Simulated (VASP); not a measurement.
**MgSnO2: single point with PBE**

MgSnO2:

```
Mg Sn O
1.0
     3.96211    0.00000    0.00000
     0.00000    3.96211    0.00000
     0.00000    0.00000    9.21299
Mg Sn O
2 2 4
Direct
  0.00000 0.50000 0.48467
  0.50000 0.00000 0.51533
  0.00000 0.50000 0.12305
  0.50000 0.00000 0.87695
  0.50000 0.50000 0.50000
  0.00000 0.00000 0.50000
  0.50000 0.50000 0.00000
  0.00000 0.00000 0.00000
```

```json
{
 "Program": "VASP 6.6.1",
 "Task": "single point",
 "Functional": "PBE",
 "Potentials or basis": "VASP PAW PBE potentials, release 64 (Mg, Sn_d, O)",
 "Cutoff": "520 eV",
 "k mesh": "3 × 3 × 2",
 "Occupations": "gaussian, width 0.15 eV",
 "Spin": "no spin polarisation"
}
```

- Pressure: 0.0 GPa
- Largest force: 0.017 eV/Å
- Band gap on the k mesh: 1.83 eV

Forces in eV/Å, atoms in the order of the input:
```
Mg   0.000  0.000 -0.017
Mg   0.000  0.000  0.017
Sn   0.000  0.000  0.004
Sn   0.000  0.000 -0.004
O    0.000  0.000  0.000
O    0.000  0.000  0.000
O    0.000  0.000  0.000
O    0.000  0.000  0.000
```

Stress tensor (GPa, compression positive):
```
0.02 0.00 0.00
0.00 0.02 0.00
0.00 0.00 0.10
```

Levels at points of the mesh, in eV from the valence-band top:
| k point | band 26 | band 27 | band 28 | band 29 | band 30 | band 31 |
| --- | --- | --- | --- | --- | --- | --- |
| (0.00, 0.00, 0.00) | -0.22 | -0.12 | 0.00 | 1.83 | 2.50 | 4.88 |
| (0.00, 0.00, 0.50) | -0.22 | -0.22 | -0.12 | 1.96 | 2.74 | 4.95 |

Run time: 82 s on 1 thread of Intel Xeon 8259CL, on a shared host, peak memory 0.25 GiB.

Caveat: the k points lie up to 0.53 Å⁻¹ apart; spin-orbit coupling is left out, which moves the levels of the heavy elements. A k mesh can miss the band edges.
